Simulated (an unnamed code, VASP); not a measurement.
One calculation of GaSb, two programs

File INCAR:

```
PREC = Accurate
ENCUT = 600
EDIFF = 1E-7
ISMEAR = 0
SIGMA = 0.1
LREAL = False
LASPH = True
NELM = 100
ALGO = Normal
ISIF = 3
LWAVE = False
LCHARG = False
GGA = PE
IBRION = 2
NSW = 90
EDIFFG = -0.04
```

Contents of KPOINTS:

```
regular mesh
0
Gamma
  4 4 4
```

File POSCAR:

```
GaSb
1.0
    7.1944996800      0.0000000000      0.0000000000
    0.0000000000      7.1944996800      0.0000000000
    0.0000000000      0.0000000000      3.9275691700
Ga Sb
4 4
Direct
    0.6692432600      0.6692432600      0.5000000000
    0.1692432600      0.8307567400      0.2500000000
    0.3307567400      0.3307567400      0.0000000000
    0.8307567400      0.1692432600      0.7500000000
    0.8307567400      0.8307567400      0.0000000000
    0.3307567400      0.6692432600      0.7500000000
    0.1692432600      0.1692432600      0.5000000000
    0.6692432600      0.3307567400      0.2500000000
```

Input for the unnamed code:

```yaml
crystal:
  lattice:
    - [7.19449968, 0.0, 0.0]
    - [0.0, 7.19449968, 0.0]
    - [0.0, 0.0, 3.92756917]
  atoms:
    - { symbol: Ga, position: [0.66924326, 0.66924326, 0.5] }
    - { symbol: Ga, position: [0.16924326, 0.83075674, 0.25] }
    - { symbol: Ga, position: [0.33075674, 0.33075674, 0.0] }
    - { symbol: Ga, position: [0.83075674, 0.16924326, 0.75] }
    - { symbol: Sb, position: [0.83075674, 0.83075674, 0.0] }
    - { symbol: Sb, position: [0.33075674, 0.66924326, 0.75] }
    - { symbol: Sb, position: [0.16924326, 0.16924326, 0.5] }
    - { symbol: Sb, position: [0.66924326, 0.33075674, 0.25] }
basis:
  ecutwfc: 420
kpoints:
  mp_grid: { grid: [4, 4, 4] }
hamiltonian:
  xc: pbe
scf:
  occupations: { method: gaussian, width: 0.1 }
  lower_state_search: "off"
output:
  forces: true
  stress: true
  eigenvalues: true
relax:
  adjacent_minimum: "off"
  f_tol: 0.04
  max_steps: 70
  cell: { stress_tol: 0.4 }
```

Alike in both runs: task relaxation of cell and atoms; functional PBE; k mesh 4 × 4 × 4; occupations gaussian, width 0.1 eV; no spin polarisation.

```csv
,VASP,unnamed code
version,VASP 6.6.1,unnamed code
potentials or method,"VASP PAW PBE potentials, release 64 (Ga_d, Sb), cutoff 600 eV","scalar-relativistic, plane waves, PAW"
valence electrons in the cell,72,112
```

```csv
,VASP,unnamed code,unnamed code less VASP
"gap on the k mesh at the Fermi level, each at its own relaxed structure (eV)",none,none,-
relaxed volume (Å³/atom),29.52,29.58,+0.057
relaxed cell length with the largest relative difference (Å),7.436,7.442,+0.0068
```

A gap of «none» marks a metal or a gap that the smearing closes. VASP's potentials hold 72 valence electrons a cell and the unnamed code's 112, so a difference there can come from the potentials and not from the codes.

The k mesh is coarse, so the values compare programs but aren't converged. Neither program's run includes spin-orbit coupling. Noted on VASP's run: the volume moved by over 15 %.

Run times:

- unnamed code: 123 s of wall time on 1 thread of an Arm Neoverse V2, started by `dft run input.yaml --threads 1 --pin off --max-ram 2560MiB --backend cpu --events-out ev --progress --plain --runs-dir out`.

Each time is that of a single run on a shared host, so it is rough. The unnamed code's time covers its whole relaxation, of 5 steps. The unnamed code was a development build. These times show the scale of the cost.
